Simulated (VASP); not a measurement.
# Cu6Br5Cl (an interface model) in VASP: single point with PBEsol

Aim: the single point of Cu6Br5Cl (an interface model) with PBEsol.

Program: VASP 6.6.1. These are calculated values, not measurements. Logs are shortened: lines on timing, memory, paths and dates and some standing lists are left out, and cuts for length are marked.

## Step 1: The cell of the first run

The cell holds layers of an interface, 24 atoms: a = 3.740 Å, b = 3.740 Å, c = 39.623 Å, α = 90.00°, β = 90.00°, γ = 120.00°.

## Step 2: Single point, PBEsol

The input, INCAR:

```
PREC = Accurate ; ENCUT = 520
EDIFF = 1E-6 ; ISMEAR = -1
SIGMA = 0.05 ; LREAL = F
LASPH = T ; NELM = 120
ALGO = Normal ; ISIF = 2
LWAVE = F ; LCHARG = T
GGA = PS ; LELF = T
LVHAR = T ; NBANDS = 126
GGA_COMPAT = F
```

The input, KPOINTS:

```
regular mesh
0
Gamma
  6 6 1
```

The input, POSCAR:

```
Cu6Br5Cl
1.0
    2.6448430000     -2.6448430000      0.0000000000
    0.0000000000      2.6448430000     -2.6448430000
   22.8762270000     22.8762270000     22.8762270000
Cu Cl Br
12 2 10
Direct
    0.0000000000      0.0000000000      0.0000000000
    0.0000000000      0.0000000000      0.2387380000
    0.0000000000      0.0000000000      0.4924920000
    0.0000000000      0.0000000000      0.7462460000
    0.3333330000      0.6666670000      0.0770770000
    0.3333330000      0.6666670000      0.3233230000
    0.3333330000      0.6666670000      0.5770770000
    0.3333330000      0.6666670000      0.8308310000
    0.6666670000      0.3333330000      0.1541540000
    0.6666670000      0.3333330000      0.4079080000
    0.6666670000      0.3333330000      0.6616620000
    0.6666670000      0.3333330000      0.9154150000
    0.0000000000      0.0000000000      0.0578080000
    0.3333330000      0.6666670000      0.1348850000
    0.0000000000      0.0000000000      0.3021770000
    0.0000000000      0.0000000000      0.5559310000
    0.0000000000      0.0000000000      0.8096850000
    0.3333330000      0.6666670000      0.3867620000
    0.3333330000      0.6666670000      0.6405150000
    0.3333330000      0.6666670000      0.8942690000
    0.6666670000      0.3333330000      0.2175920000
    0.6666670000      0.3333330000      0.4713460000
    0.6666670000      0.3333330000      0.7251000000
    0.6666670000      0.3333330000      0.9788540000
```

Potentials or basis: VASP PAW PBE potentials, release 64 (Cu, Cl, Br).

Command:

```sh
> cat potpaw_PBE.64/Cu/POTCAR potpaw_PBE.64/Cl/POTCAR potpaw_PBE.64/Br/POTCAR > POTCAR
> mpirun -np 1 vasp_std > vasp.out
```

OUTCAR:

```text
PREC = Accurate
   ENCUT = 520
   EDIFF = 1E-6
   ISMEAR = -1
   LREAL = F
   LASPH = T
   NELM = 120
   ISIF = 2
   GGA = PS

 ion  position               nearest neighbor table
   1  0.000  0.000  0.000-  13 2.29  24 2.32  24 2.32  24 2.32
   2  0.000  0.000  0.239-  21 2.32  21 2.32  21 2.32  15 2.51
   3  0.000  0.000  0.492-  22 2.32  22 2.32  22 2.32  16 2.51
   4  0.000  0.000  0.746-  23 2.32  23 2.32  23 2.32  17 2.51
   5  0.333  0.667  0.077-  13 2.29  13 2.29  13 2.29  14 2.29
   6  0.333  0.667  0.323-  15 2.32  15 2.32  15 2.32  18 2.51
[... 16 lines left out ...]
  23  0.667  0.333  0.725-   4 2.32   4 2.32   4 2.32  11 2.51
  24  0.667  0.333  0.979-   1 2.32   1 2.32   1 2.32  12 2.51

  LATTYP: Found a hexagonal cell.
 ALAT       =     3.7403728409
 C/A-ratio  =    10.5932721508

  Lattice vectors:

 A1 = (   2.6448430000,  -2.6448430000,   0.0000000000)
 A2 = (   0.0000000000,   2.6448430000,  -2.6448430000)
 A3 = (  22.8762270000,  22.8762270000,  22.8762270000)

Analysis of symmetry for initial positions (statically):
=====================================================================
 Subroutine PRICEL returns:
 Original cell was already a primitive cell.

 Routine SETGRP: Setting up the symmetry group for a
 hexagonal supercell.

 Subroutine GETGRP returns: Found  6 space group operations
 (whereof  6 operations were pure point group operations)
 out of a pool of 24 trial point group operations.

The static configuration has the point symmetry C_3v.

Analysis of symmetry for dynamics (positions and initial velocities):
=====================================================================
 Subroutine PRICEL returns:
 Original cell was already a primitive cell.

 Routine SETGRP: Setting up the symmetry group for a
 hexagonal supercell.

 Subroutine GETGRP returns: Found  6 space group operations
 (whereof  6 operations were pure point group operations)
 out of a pool of 24 trial point group operations.

The dynamic configuration has the point symmetry C_3v.

 Subroutine INISYM returns: Found  6 space group operations
 (whereof  6 operations are pure point group operations),
 and found     1 'primitive' translations

----------------------------------------------------------------------------------------

                                     Primitive cell

  volume of cell :     480.0710

  direct lattice vectors                    reciprocal lattice vectors
     2.644843000 -2.644843000  0.000000000     0.252062851 -0.126031425 -0.126031425
     0.000000000  2.644843000 -2.644843000     0.126031425  0.126031425 -0.252062851
    22.876227000 22.876227000 22.876227000     0.014571167  0.014571167  0.014571167

  length of vectors
     3.740372841  3.740372841 39.622787449     0.308712684  0.308712684  0.025238002

  position of ions in fractional coordinates (direct lattice)
     0.000000000  0.000000000  0.000000000
     0.000000000  0.000000000  0.238738000
     0.000000000  0.000000000  0.492492000
     0.000000000  0.000000000  0.746246000
     0.333333000  0.666667000  0.077077000
     0.333333000  0.666667000  0.323323000
[... 16 lines left out ...]
     0.666667000  0.333333000  0.725100000
     0.666667000  0.333333000  0.978854000

  ion indices of the primitive-cell ions
   primitive index   ion index
                 1           1
                 2           2
                 3           3
                 4           4
                 5           5
                 6           6
[... 16 lines left out ...]
                23          23
                24          24

----------------------------------------------------------------------------------------

 KPOINTS: regular mesh

Automatic generation of k-mesh.
 Grid dimensions read from file:
 generate k-points for:    6    6    1

 Generating k-lattice:

  Cartesian coordinates                     Fractional coordinates (reciprocal lattice)
     0.042010475 -0.021005238 -0.021005238     0.166666667  0.000000000  0.000000000
     0.021005238  0.021005238 -0.042010475     0.000000000  0.166666667  0.000000000
     0.014571167  0.014571167  0.014571167     0.000000000  0.000000000  1.000000000

  Length of vectors
     0.051452114  0.051452114  0.025238002

  Shift w.r.t. Gamma in fractional coordinates (k-lattice)
     0.000000000  0.000000000  0.000000000

 Subroutine IBZKPT returns following result:
 ===========================================

 Found      7 irreducible k-points:

 Following reciprocal coordinates:
            Coordinates               Weight
  0.000000  0.000000  0.000000      1.000000
  0.166667  0.000000  0.000000      6.000000
  0.333333  0.000000  0.000000      6.000000
  0.500000  0.000000  0.000000      3.000000
  0.166667  0.166667  0.000000      6.000000
  0.333333  0.166667  0.000000     12.000000
  0.333333  0.333333  0.000000      2.000000
   k-points           NKPTS =      7   k-points in BZ     NKDIM =      7   number of bands    NBANDS=    126
   number of dos      NEDOS =    301   number of ions     NIONS =     24
   total plane-waves  NPLWV = 235200
   dimension x,y,z NGX =    28 NGY =   28 NGZ =  300
   dimension x,y,z NGXF=    56 NGYF=   56 NGZF=  600
   ions per type =              12   2  10
   NGX,Y,Z   is equivalent  to a cutoff of  12.44, 12.44, 12.59 a.u.
   NGXF,Y,Z  is equivalent  to a cutoff of  24.89, 24.89, 25.17 a.u.
 SYSTEM =  unknown system
   PREC   = accura    normal or accurate (medium, high low for compatibility)
   ISTART =      0    job   : 0-new  1-cont  2-samecut
   ICHARG =      2    charge: 1-file 2-atom 10-const
   ISPIN  =      1    spin polarized calculation?
   LNONCOLLINEAR =      F non collinear calculations
   LSORBIT =      F    spin-orbit coupling
   LASPH  =      T    aspherical Exc in radial PAW
   ENCUT  =  520.0 eV  38.22 Ry    6.18 a.u.   6.95  6.95 73.67*2*pi/ulx,y,z
   NELM   =    120;   NELMIN=  2; NELMDL= -5     # of ELM steps
   EDIFF  = 0.1E-05   stopping-criterion for ELM
   LREAL  =      F    real-space projection
   EDIFFG = 0.1E-04   stopping-criterion for IOM
   NSW    =      0    number of steps for IOM
   IBRION =     -1    ionic relax: 0-MD 1-quasi-New 2-CG
   NFREE  =      0    steps in history (QN), initial steepest desc. (CG)
   ISIF   =      2    stress and relaxation
   ISYM   =      2    0-nonsym 1-usesym 2-fastsym
   POTIM  = 0.5000    time-step for ionic-motion
   TEBEG  =    0.0;   TEEND  =   0.0 temperature during run
   PSTRESS=    0.0 pullay stress
   NELECT =     216.0000    total number of electrons
   NUPDOWN=      -1.0000    fix difference up-down
   EMIN   =  10.00;   EMAX   =-10.00  energy-range for DOS
   EFERMI =   0.00;   METHOD = LEGACY
   ISMEAR =    -1;   SIGMA  =   0.05  broadening in eV -4-tet -1-fermi 0-gaus
   EFERMI_NEDOS =   21; number of points for ismear=-14 and -15
   IALGO  =     38    algorithm
   IMIX   =      4    mixing-type and parameters
     AMIX     =   0.40;   BMIX     =  1.00
     AMIX_MAG =   1.60;   BMIX_MAG =  1.00
  volume/ion in A,a.u.               =      20.00       134.99
  Fermi-wavevector in a.u.,A,eV,Ry     =   1.254462  2.370590 21.411156  1.573676
  Thomas-Fermi vector in A             =   2.388266
   LORBIT       =      0    0 simple, 1 ext, 2 COOP (PROOUT), +10 PAW based schemes
   GGA     = PS    functional components
   LHFCALC =     F    Hartree Fock is set to
   AEXX    =    0.0000 exact exchange contribution
   IVDW    =     0    specifies the selected vdW correction
   LEPSILON=     F    determine dielectric tensor
   LRPA    =     F    only Hartree local field effects (RPA)
 non-spin polarized calculation
  energy-cutoff  :      520.00
  volume of cell :      480.07
 maximum number of plane-waves:     12978
 NGX is ok and might be reduce to    28
   NGX = 13   NGY = 13   NGZ =147

 number of electron     216.0000013 magnetization

 Free energy of the ion-electron system (eV)
  ---------------------------------------------------
  ext. energy  EPLUGINS =         0.00000000
  ---------------------------------------------------
  free energy    TOTEN  =       -78.93335432 eV

  energy without entropy =      -78.93150350  energy(sigma->0) =      -78.93242891

 E-fermi :   4.6736     XC(G=0):  -9.9759

 val. band max:        4.5043881555   @ k =   0.0000   0.0000   0.0000
 cond. band min:       4.7963857919   @ k =   0.0000   0.0000   0.0000
 fundamental gap:      0.2919976363
 Fermi energy:         4.6736203442

 k-point     1 :       0.0000    0.0000    0.0000
  band No.  band energies     occupation
      1     -13.1795      2.00000
      2     -12.9293      2.00000
      3     -12.8675      2.00000
      4     -12.8180      2.00000
      5     -12.7577      2.00000
      6     -12.6957      2.00000
[... 112 lines left out ...]
    119       7.2685      0.00000
    120       7.3751      0.00000

 k-point     2 :       0.1667    0.0000    0.0000
  band No.  band energies     occupation
      1     -13.0750      2.00000
      2     -12.8056      2.00000
      3     -12.7628      2.00000
      4     -12.6966      2.00000
      5     -12.6335      2.00000
      6     -12.5760      2.00000
[... 112 lines left out ...]
    119       8.3345      0.00000
    120       8.4607      0.00000

 k-point     3 :       0.3333    0.0000    0.0000
  band No.  band energies     occupation
      1     -12.8510      2.00000
      2     -12.5989      2.00000
      3     -12.4951      2.00000
      4     -12.4199      2.00000
      5     -12.3634      2.00000
      6     -12.3161      2.00000
[... 112 lines left out ...]
    119       8.3634      0.00000
    120       8.4495      0.00000

 k-point     4 :       0.5000    0.0000    0.0000
  band No.  band energies     occupation
      1     -12.7290      2.00000
      2     -12.5098      2.00000
      3     -12.3260      2.00000
      4     -12.2655      2.00000
      5     -12.2191      2.00000
      6     -12.1773      2.00000
[... 112 lines left out ...]
    119       8.1787      0.00000
    120       8.1887      0.00000

 k-point     5 :       0.1667    0.1667    0.0000
  band No.  band energies     occupation
      1     -12.9097      2.00000
      2     -12.6457      2.00000
      3     -12.5717      2.00000
      4     -12.4938      2.00000
      5     -12.4343      2.00000
      6     -12.3840      2.00000
[... 112 lines left out ...]
    119       9.1767      0.00000
    120       9.3216      0.00000

 k-point     6 :       0.3333    0.1667    0.0000
  band No.  band energies     occupation
      1     -12.7315      2.00000
      2     -12.5103      2.00000
      3     -12.3307      2.00000
      4     -12.2686      2.00000
      5     -12.2215      2.00000
      6     -12.1795      2.00000
[... 112 lines left out ...]
    119       8.7234      0.00000
    120       9.0486      0.00000

 k-point     7 :       0.3333    0.3333    0.0000
  band No.  band energies     occupation
      1     -12.6707      2.00000
      2     -12.4679      2.00000
      3     -12.2395      2.00000
      4     -12.1953      2.00000
      5     -12.1518      2.00000
      6     -12.1108      2.00000
[... 112 lines left out ...]
    119       8.8811      0.00000
    120       8.8856      0.00000
 [bands above 120 left out]

------------------------ aborting loop because EDIFF is reached ----------------------------------------

  FORCE on cell =-STRESS in cart. coord.  units (eV):
  Direction    XX          YY          ZZ          XY          YZ          ZX
  --------------------------------------------------------------------------------------
  -------------------------------------------------------------------------------------
  Total       15.0134087     15.0134087     15.0134087     -8.1765269     -8.1765269     -8.1765269
  in kB       50.1053897     50.1053897     50.1053897    -27.2881445    -27.2881445    -27.2881445
  external PRESSURE =      50.1053897 kB  Pullay stress =       0.0000000 kB

 VOLUME and BASIS-vectors are now :
 -----------------------------------------------------------------------------
  energy-cutoff  :      520.00
  volume of cell :      480.07
      direct lattice vectors                 reciprocal lattice vectors
     2.644843000 -2.644843000  0.000000000     0.252062851 -0.126031425 -0.126031425
     0.000000000  2.644843000 -2.644843000     0.126031425  0.126031425 -0.252062851
    22.876227000 22.876227000 22.876227000     0.014571167  0.014571167  0.014571167

 POSITION                                       TOTAL-FORCE (eV/Angst)
 -----------------------------------------------------------------------------------
      0.00000      0.00000      0.00000         0.219567      0.219567      0.219567
      5.46142      5.46142      5.46142         0.349092      0.349092      0.349092
     11.26636     11.26636     11.26636         0.343031      0.343031      0.343031
     17.07129     17.07129     17.07129         0.343551      0.343551      0.343551
      2.64484      2.64485      0.00000        -0.042051     -0.042051     -0.042051
      8.27802      8.27803      5.63318         0.344655      0.344655      0.344655
[... 16 lines left out ...]
     18.35078     15.70594     15.70594        -0.342843     -0.342843     -0.342843
     24.15572     21.51087     21.51087        -0.421223     -0.421223     -0.421223
 -----------------------------------------------------------------------------------
    total drift:                               -0.002267     -0.003201     -0.002262

  FREE ENERGIE OF THE ION-ELECTRON SYSTEM (eV)
  ---------------------------------------------------
  free  energy   TOTEN  =       -78.9333543212 eV

  energy  without entropy=      -78.9315035001  energy(sigma->0) =      -78.93242891
```

Run time: 28 min. Hardware: 1 thread of AMD EPYC 7R13, shared host; peak memory 0.66 GiB.

What came out:

```
Free energy            : -78.9334 eV
Pressure               : 5.0 GPa
Largest force          : 0.730 eV/Å
Band gap on the k mesh : 0.29 eV
```

Forces on the atoms (eV/Å):
```
Cu   0.220  0.220  0.220
Cu   0.349  0.349  0.349
Cu   0.343  0.343  0.343
Cu   0.344  0.344  0.344
Cu  -0.042 -0.042 -0.042
Cu   0.345  0.345  0.345
Cu   0.342  0.342  0.342
Cu   0.345  0.345  0.345
Cu   0.073  0.073  0.073
Cu   0.344  0.344  0.344
Cu   0.343  0.343  0.343
Cu   0.344  0.344  0.344
Cl   0.091  0.091  0.091
Cl   0.108  0.108  0.108
Br  -0.346 -0.346 -0.346
Br  -0.343 -0.343 -0.343
Br  -0.344 -0.344 -0.344
Br  -0.344 -0.344 -0.344
Br  -0.342 -0.342 -0.342
Br  -0.345 -0.345 -0.345
Br  -0.377 -0.377 -0.377
Br  -0.343 -0.343 -0.343
Br  -0.343 -0.343 -0.343
Br  -0.421 -0.421 -0.421
```

Caveat: semilocal functionals underestimate gaps, and a narrow one can read as zero; the PAW data sets were made with another functional, which shifts forces and pressure a little.
